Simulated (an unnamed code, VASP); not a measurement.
**Two plane-wave programs on Ag**

```xyz
3
Lattice="2.8670 0.0000 0.0000 0.0000 4.0545 0.0000 0.0000 0.0000 18.8670" Properties=species:S:1:pos:R:3 pbc="T T T"
Ag    0.0000    0.0000    8.0000
Ag    1.4335    2.0272    9.4335
Ag    0.0000    0.0000   10.8670
```

Alike in both runs: task single point; functional PBEsol; k mesh 14 × 10 × 1; occupations fermi-dirac, width 0.05 eV; no spin polarisation.

|  | VASP | unnamed code |
| --- | --- | --- |
| version | VASP 6.6.1 | unnamed code |
| potentials or method | VASP PAW PBE potentials, release 64 (Ag) | PAW with the unnamed code's default frozen-core files, scalar-relativistic |
| plane-wave cutoff (eV) | 520 | 420 |
| valence electrons in the cell | 33 | 57 |

```tsv
	VASP	unnamed code	unnamed code less VASP
rms of the force components (eV/Å)	0.149	0.146	-0.0030
```

VASP's potentials were made for PBE, not for PBEsol. Atom by atom the forces differ by 0.003 eV/Å (rms over components). VASP's potentials hold 33 valence electrons a cell and the unnamed code's 57, so a difference there can come from the potentials and not from the codes.

Cost of the runs:

|  | VASP | unnamed code |
| --- | --- | --- |
| wall time | not given | 36 s |
| run on | 1 core | 1 thread |
| processor | Intel Xeon Platinum 8559C (Emerald Rapids) | Arm Neoverse V1 |
| launch command | `mpirun -np 1 vasp_std > vasp.out` | `dft run input.yaml --threads 1 --pin off --max-ram 3584MiB --backend cpu --events-out ev --progress --plain --runs-dir out` |

Each run was timed once on a host shared with other jobs, which can slow it. A time includes anything else that the run computed. The unnamed code was a development build.
